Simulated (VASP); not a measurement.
Set up this calculation in VASP 6.6.1, as the native input.

```
Task                   : relaxation of cell and atoms
Functional             : PBE
Potentials or basis    : VASP PAW PBE potentials, release 64 (B)
Cutoff                 : 600 eV
k mesh                 : 4 × 4 × 4
Occupations            : gaussian, width 0.1 eV
Spin                   : no spin polarisation
Dipole correction      : no
Further INCAR settings : ALGO = Normal; EDIFF = 1e-06; IBRION = 2; EDIFFG = -0.04; NSW = 90; ISIF = 3
```

The structure of B lies in POSCAR:

```
B
1.0
    3.7816631600      0.0000000000      0.0000000000
    0.0000000000      3.7816631600      0.0000000000
    0.0000000000      0.0000000000      3.7816631600
B
6
Direct
    0.2500000000      0.5000000000      0.0000000000
    0.7500000000      0.5000000000      0.0000000000
    0.0000000000      0.2500000000      0.5000000000
    0.0000000000      0.7500000000      0.5000000000
    0.5000000000      0.0000000000      0.2500000000
    0.5000000000      0.0000000000      0.7500000000
```

The cell was generated, and may not be a known phase.

The input as run:

INCAR

```
SYSTEM = B
PREC = Accurate
ENCUT = 600
EDIFF = 1E-6
ISMEAR = 0
SIGMA = 0.1
LREAL = .False.
LASPH = .True.
NELM = 80
ALGO = Normal
ISIF = 3
LWAVE = .False.
LCHARG = .False.
GGA = PE
IBRION = 2
NSW = 90
EDIFFG = -0.04
```

KPOINTS

```
Automatic mesh
0
Gamma
  4 4 4
  0 0 0
```

Potentials or basis: VASP PAW PBE potentials, release 64 (B).

The run is started by

```console
$ cat potpaw_PBE.64/B/POTCAR > POTCAR
$ mpirun -np 1 vasp_std > vasp.out
```

It gave:

The relaxed volume is 6.63 Å³/atom and the relaxed cell is a = 3.414 Å, b = 3.414 Å, c = 3.414 Å, α = 90.00°, β = 90.00°, γ = 90.00°. The space group after relaxing (to 0.1 Å) is Pm-3n (No. 223), the energy gained by relaxing is 362.3 meV/atom and the ionic steps are 3. The pressure after relaxing is 0.2 GPa and the band gap on the k mesh is zero (bands 9 and 10 overlap by 9.36 eV).

Caveat: the k points lie up to 0.46 Å⁻¹ apart in the final cell, too coarse for converged energies and pressures of a metal; the volume moved by over 15 % at a fixed basis, so the end points are rough.

Wall time 11 s on 1 thread of AMD EPYC 9R45 96-Core Processor (Zen 5), on a shared host, peak memory 0.12 GiB.
